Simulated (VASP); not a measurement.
# BiSb (R3m) in VASP: notebook

Runs on BiSb. Level: LDA. Tasks: single point.

All numbers are computed with VASP 6.6.1; they aren't measurements. Logs are shortened: lines on timing, memory, paths and dates and some standing lists are left out, and cuts for length are marked.

## 1. The cell of the first run

It takes space group R3m (No. 160, trigonal). Conventional cell: a = 4.361 Å, b = 4.361 Å, c = 11.452 Å, α = 90.00°, β = 90.00°, γ = 120.00°. Within 4.1 Å of Sb (site symmetry 3m) lie 6 Bi at 3.13 to 3.19 Å. Bi (site symmetry 3m) has 6 Sb at 3.13 to 3.19 Å within 4.1 Å.

## 2. Single point, LDA

INCAR

```
ALGO = Normal
EDIFF = 1E-6
ENCUT = 500
GGA = CA
GGA_COMPAT = False
ISIF = 2
ISMEAR = 0
LASPH = True
LCHARG = False
LREAL = False
LWAVE = False
NBANDS = 17
NELM = 120
PREC = Accurate
SIGMA = 0.03
```

KPOINTS

```
k-points
0
Gamma
  9 9 9
```

POSCAR

```
BiSb
1.0
    2.1806055608      1.2589732075      3.8172227210
   -2.1806055608      1.2589732075      3.8172227210
    0.0000000000     -2.5179464150      3.8172227210
Sb Bi
1 1
Direct
    0.7413087702      0.7413087702      0.7413087702
    0.2364726165      0.2364726165      0.2364726165
```

Potentials or basis: VASP PAW LDA potentials, release 64 (Sb, Bi_d).

The run is started by

```bash
> cat potpaw_LDA.64/Sb/POTCAR potpaw_LDA.64/Bi_d/POTCAR > POTCAR
> mpirun -np 1 vasp_std > vasp.out
```

OUTCAR:

```text
EDIFF = 1E-6
   ENCUT = 500
   GGA = CA
   ISIF = 2
   ISMEAR = 0
   LASPH = True
   LREAL = False
   NELM = 120
   PREC = Accurate

 ion  position               nearest neighbor table
   1  0.741  0.741  0.741-   2 3.13   2 3.13   2 3.13   2 3.19   2 3.19   2 3.19
   2  0.236  0.236  0.236-   1 3.13   1 3.13   1 3.13   1 3.19   1 3.19   1 3.19

  LATTYP: Found a trigonal (rhomboedric) cell.
 ALAT       =     4.5728813073
 COS(alpha) =     0.5452168473

  Lattice vectors:

 A1 = (   2.1806055608,   1.2589732075,   3.8172227210)
 A2 = (  -2.1806055608,   1.2589732075,   3.8172227210)
 A3 = (   0.0000000000,  -2.5179464150,   3.8172227210)

Analysis of symmetry for initial positions (statically):
=====================================================================
 Subroutine PRICEL returns:
 Original cell was already a primitive cell.

 Routine SETGRP: Setting up the symmetry group for a
 trigonal (rhombohedral) supercell.

 Subroutine GETGRP returns: Found  6 space group operations
 (whereof  6 operations were pure point group operations)
 out of a pool of 12 trial point group operations.

The static configuration has the point symmetry C_3v.

Analysis of symmetry for dynamics (positions and initial velocities):
=====================================================================
 Subroutine PRICEL returns:
 Original cell was already a primitive cell.

 Routine SETGRP: Setting up the symmetry group for a
 trigonal (rhombohedral) supercell.

 Subroutine GETGRP returns: Found  6 space group operations
 (whereof  6 operations were pure point group operations)
 out of a pool of 12 trial point group operations.

The dynamic configuration has the point symmetry C_3v.

 Subroutine INISYM returns: Found  6 space group operations
 (whereof  6 operations are pure point group operations),
 and found     1 'primitive' translations

----------------------------------------------------------------------------------------

                                     Primitive cell

  volume of cell :      62.8771

  direct lattice vectors                    reciprocal lattice vectors
     2.180605561  1.258973207  3.817222721     0.229294105  0.132383013  0.087323522
    -2.180605561  1.258973207  3.817222721    -0.229294105  0.132383013  0.087323522
     0.000000000 -2.517946415  3.817222721     0.000000000 -0.264766026  0.087323522

  length of vectors
     4.572881307  4.572881307  4.572881307     0.278794631  0.278794631  0.278794631

  position of ions in fractional coordinates (direct lattice)
[... 79 lines left out ...]
   EDIFF  = 0.1E-05   stopping-criterion for ELM
   LREAL  =      F    real-space projection
   EDIFFG = 0.1E-04   stopping-criterion for IOM
   NSW    =      0    number of steps for IOM
   IBRION =     -1    ionic relax: 0-MD 1-quasi-New 2-CG
   NFREE  =      0    steps in history (QN), initial steepest desc. (CG)
   ISIF   =      2    stress and relaxation
   ISYM   =      2    0-nonsym 1-usesym 2-fastsym
   POTIM  = 0.5000    time-step for ionic-motion
   TEBEG  =    0.0;   TEEND  =   0.0 temperature during run
   PSTRESS=    0.0 pullay stress
   NELECT =      20.0000    total number of electrons
   NUPDOWN=      -1.0000    fix difference up-down
   EMIN   =  10.00;   EMAX   =-10.00  energy-range for DOS
   EFERMI =   0.00;   METHOD = LEGACY
   ISMEAR =     0;   SIGMA  =   0.03  broadening in eV -4-tet -1-fermi 0-gaus
   EFERMI_NEDOS =   21; number of points for ismear=-14 and -15
   IALGO  =     38    algorithm
   IMIX   =      4    mixing-type and parameters
     AMIX     =   0.40;   BMIX     =  1.00
     AMIX_MAG =   1.60;   BMIX_MAG =  1.00
  volume/ion in A,a.u.               =      31.44       212.16
  Fermi-wavevector in a.u.,A,eV,Ry     =   1.117517  2.111800 16.991550  1.248844
  Thomas-Fermi vector in A             =   2.254140
   LORBIT       =      0    0 simple, 1 ext, 2 COOP (PROOUT), +10 PAW based schemes
   GGA     = CA    functional components
   LHFCALC =     F    Hartree Fock is set to
   AEXX    =    0.0000 exact exchange contribution
   IVDW    =     0    specifies the selected vdW correction
   LEPSILON=     F    determine dielectric tensor
   LRPA    =     F    only Hartree local field effects (RPA)
 non-spin polarized calculation
 Gauss-broadening in eV      SIGMA  =   0.03
  energy-cutoff  :      500.00
  volume of cell :       62.88
 maximum number of plane-waves:      1612
 NGX is ok and might be reduce to    36

 number of electron      19.9999997 magnetization

 Free energy of the ion-electron system (eV)
  ---------------------------------------------------
  ext. energy  EPLUGINS =         0.00000000
  ---------------------------------------------------
  free energy    TOTEN  =        -9.31914361 eV

  energy without entropy =       -9.31836285  energy(sigma->0) =       -9.31875323

 E-fermi :   6.8731     XC(G=0):  -9.9707

 val. band max:        6.8661482167   @ k =   0.3333   0.2222   0.2222
 cond. band min:       6.8821241916   @ k =  -0.4444   0.3333   0.2222
 fundamental gap:      0.0159759750
 Fermi energy:         6.8731312075

 k-point     1 :       0.0000    0.0000    0.0000
  band No.  band energies     occupation
      1     -15.9594      2.00000
      2     -15.9594      2.00000
      3     -15.9494      2.00000
      4     -15.9458      2.00000
      5     -15.9458      2.00000
      6      -6.1020      2.00000
[... 457 lines left out ...]
      4     -15.9330      2.00000
      5     -15.9318      2.00000
      6      -4.2206      2.00000
[... 9 lines left out ...]
     16      16.6474      0.00000
     17      17.7236      0.00000

 [... further k-points ...]

------------------------ aborting loop because EDIFF is reached ----------------------------------------

  FORCE on cell =-STRESS in cart. coord.  units (eV):
  Direction    XX          YY          ZZ          XY          YZ          ZX
  --------------------------------------------------------------------------------------
  -------------------------------------------------------------------------------------
  Total       -0.4108798     -0.4108798     -1.1109905      0.0000000      0.0000000      0.0000000
  in kB      -10.4696716    -10.4696716    -28.3092626      0.0000000      0.0000000      0.0000000
  external PRESSURE =     -16.4162019 kB  Pullay stress =       0.0000000 kB

 VOLUME and BASIS-vectors are now :
 -----------------------------------------------------------------------------
  energy-cutoff  :      500.00
  volume of cell :       62.88
      direct lattice vectors                 reciprocal lattice vectors
     2.180605561  1.258973207  3.817222721     0.229294105  0.132383013  0.087323522
    -2.180605561  1.258973207  3.817222721    -0.229294105  0.132383013  0.087323522
     0.000000000 -2.517946415  3.817222721     0.000000000 -0.264766026  0.087323522

 POSITION                                       TOTAL-FORCE (eV/Angst)
 -----------------------------------------------------------------------------------
      0.00000      0.00000      8.48922         0.000000     -0.000000      0.187841
      0.00000      0.00000      2.70801         0.000000      0.000000     -0.187841
 -----------------------------------------------------------------------------------
    total drift:                                0.000000      0.000000     -0.000235

  FREE ENERGIE OF THE ION-ELECTRON SYSTEM (eV)
  ---------------------------------------------------
  free  energy   TOTEN  =        -9.3191436087 eV

  energy  without entropy=       -9.3183628471  energy(sigma->0) =       -9.31875323
```

stdout:

```text
POSCAR found type information on POSCAR SbBi
 POSCAR found :  2 types and       2 ions
 scaLAPACK will be used
 LDA part: xc-table for (Slater(with rela. corr.)+CA(PZ))
 , standard interpolation
 POSCAR, INCAR and KPOINTS ok, starting setup
 FFT: planning ... GRIDC
 FFT: planning ... GRID_SOFT
 FFT: planning ... GRID
 WAVECAR not read
 entering main loop
```

Run time: 79 s. Hardware: 1 thread of Intel Xeon 8481C, shared host; peak memory 0.23 GiB.

Results:

- Free energy: -9.3191 eV
- Pressure: -1.6 GPa
- Largest force: 0.188 eV/Å
- Band gap on the k mesh: zero (bands 10 and 11 overlap by 0.39 eV)

Forces on the atoms (eV/Å):
```
Sb   0.000  0.000  0.188
Bi   0.000  0.000 -0.188
```

Caveat: spin-orbit coupling is left out, which moves the levels of the heavy elements.

## 3. Single point, LDA

INCAR

```
PREC = Accurate
ENCUT = 500
EDIFF = 1E-6
ISMEAR = 0
SIGMA = 0.03
LREAL = F
LASPH = T
NELM = 120
ALGO = Normal
ISIF = 2
LWAVE = F
LCHARG = T
GGA = CA
LELF = T
LVHAR = T
NBANDS = 17
GGA_COMPAT = F
```

KPOINTS

```
Automatic mesh
0
Gamma
  9 9 9
```

POSCAR

```
BiSb
1.0
    2.1441045393      1.2378993330      3.9482970390
   -2.1441045393      1.2378993330      3.9482970390
    0.0000000000     -2.4757986659      3.9482970390
Sb Bi
1 1
Direct
    0.7413087702      0.7413087702      0.7413087702
    0.2364726165      0.2364726165      0.2364726165
```

Potentials or basis: VASP PAW LDA potentials, release 64 (Sb, Bi_d).

The run is started by

```bash
> cat potpaw_LDA.64/Sb/POTCAR potpaw_LDA.64/Bi_d/POTCAR > POTCAR
> mpirun -np 1 vasp_std > vasp.out
```

Run time: 57 s. Hardware: 1 thread of Intel Xeon 8481C, shared host; peak memory 0.23 GiB.

Results (log left out):

```yaml
Free_energy: -9.2874 eV
Pressure: -1.9 GPa
Largest_force: 0.164 eV/Å
Band_gap_on_the_k_mesh: zero (bands 10 and 11 overlap by 0.70 eV)
```

Forces on the atoms (eV/Å):
```
Sb   0.000  0.000  0.164
Bi   0.000  0.000 -0.164
```

Stress tensor (GPa, compression positive):
```
-0.97  0.00  0.00
 0.00 -0.97  0.00
 0.00  0.00 -3.90
```

Levels at points of the mesh, in eV from the Fermi level:
```
           k point  band 6  band 7  band 8  band 9  band 10  band 11  band 12  band 13  band 14  band 15
(0.00, 0.00, 0.00)  -12.96   -6.03   -2.39   -0.99    -0.99     3.15     3.15     3.61     4.51     5.71
```

Caveat: spin-orbit coupling is left out, which moves the levels of the heavy elements.

The gap in the log of VASP goes by the Fermi energy; the results here count the filled bands.